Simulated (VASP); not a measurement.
A run of VASP 6.6.1 is set up as follows.

File INCAR:

```
PREC = Accurate
ENCUT = 600
EDIFF = 1E-6
ISMEAR = 0
SIGMA = 0.2
LREAL = Auto
LASPH = True
NELM = 100
ALGO = Normal
ISIF = 3
LWAVE = False
LCHARG = False
GGA = CA
IBRION = 2
NSW = 80
EDIFFG = -0.01
LUSENCCL = False
```

KPOINTS

```
Automatic mesh
0
Gamma
  3 3 6
```

Contents of POSCAR:

```
Ta
1.0
   10.2010000000      0.0000000000      0.0000000000
    0.0000000000     10.2010000000      0.0000000000
    0.0000000000      0.0000000000      5.3075000000
Ta
30
Direct
    0.5000000000      0.0000000000      0.2470000000
    0.0000000000      0.5000000000      0.7530000000
    0.7611000000      0.0674000000      0.2463000000
    0.0674000000      0.2389000000      0.7537000000
    0.2389000000      0.9326000000      0.2463000000
    0.9326000000      0.7611000000      0.7537000000
    0.2611000000      0.4326000000      0.7537000000
    0.5674000000      0.2611000000      0.2463000000
    0.7389000000      0.5674000000      0.7537000000
    0.4326000000      0.7389000000      0.2463000000
    0.0343000000      0.1286000000      0.2415000000
    0.1286000000      0.9657000000      0.7585000000
    0.9657000000      0.8714000000      0.2415000000
    0.8714000000      0.0343000000      0.7585000000
    0.5343000000      0.3714000000      0.7585000000
    0.6286000000      0.5343000000      0.2415000000
    0.4657000000      0.6286000000      0.7585000000
    0.3714000000      0.4657000000      0.2415000000
    0.1043000000      0.3957000000      0.2450000000
    0.3957000000      0.8957000000      0.7550000000
    0.8957000000      0.6043000000      0.2450000000
    0.6043000000      0.1043000000      0.7550000000
    0.8186250000      0.3186250000      0.0000000000
    0.3186250000      0.1813750000      0.0000000000
    0.1813750000      0.6813750000      0.0000000000
    0.6813750000      0.8186250000      0.0000000000
    0.8186250000      0.3186250000      0.5000000000
    0.3186250000      0.1813750000      0.5000000000
    0.1813750000      0.6813750000      0.5000000000
    0.6813750000      0.8186250000      0.5000000000
```

Potentials or basis: VASP PAW LDA potentials, release 64 (Ta_pv).

Launch:

```console
$ cat potpaw_LDA.64/Ta_pv/POTCAR > POTCAR
$ mpirun -np 1 vasp_std > vasp.out
```

Q: Estimate the relaxed cell.

A: a = 10.039 Å, b = 10.039 Å, c = 5.265 Å, α = 90.00°, β = 90.00°, γ = 90.00°.

Q: What does it give for the band gap on the k mesh?

A: Zero (bands 165 and 166 overlap by 0.17 eV).

Q: Predict the space group after relaxing (to 0.1 Å).

A: P4_2/mnm (No. 136).

Q: Predict the relaxed volume.

A: 17.69 Å³/atom.

Forces on the atoms (eV/Å):
```
Ta   0.000  0.000 -0.006
Ta   0.000  0.000  0.006
Ta   0.005 -0.001 -0.004
Ta  -0.001 -0.005  0.004
Ta  -0.005  0.001 -0.004
Ta   0.001  0.005  0.004
Ta   0.005  0.001  0.004
Ta  -0.001  0.005 -0.004
Ta  -0.005 -0.001  0.004
Ta   0.001 -0.005 -0.004
Ta  -0.003 -0.003  0.003
Ta  -0.003  0.003 -0.003
Ta   0.003  0.003  0.003
Ta   0.003 -0.003 -0.003
Ta  -0.003  0.003 -0.003
Ta  -0.003 -0.003  0.003
Ta   0.003 -0.003 -0.003
Ta   0.003  0.003  0.003
Ta  -0.001  0.001  0.009
Ta   0.001  0.001 -0.009
Ta   0.001 -0.001  0.009
Ta  -0.001 -0.001 -0.009
Ta   0.001  0.001  0.002
Ta   0.001 -0.001 -0.002
Ta  -0.001 -0.001  0.002
Ta  -0.001  0.001 -0.002
Ta   0.001  0.001 -0.003
Ta   0.001 -0.001  0.003
Ta  -0.001 -0.001 -0.003
Ta  -0.001  0.001  0.003
```

Caveat: spin-orbit coupling is left out, which moves the levels of the heavy elements. LDA usually gives volumes a few per cent too small.

Time and hardware: the LDA cell relaxation behind this (30 atoms in its input) took 61 min of wall time on one NVIDIA H100 GPU, with one MPI rank of AMD EPYC 7R13 (Zen 3). The host and GPU were shared with other jobs, which can slow a run.
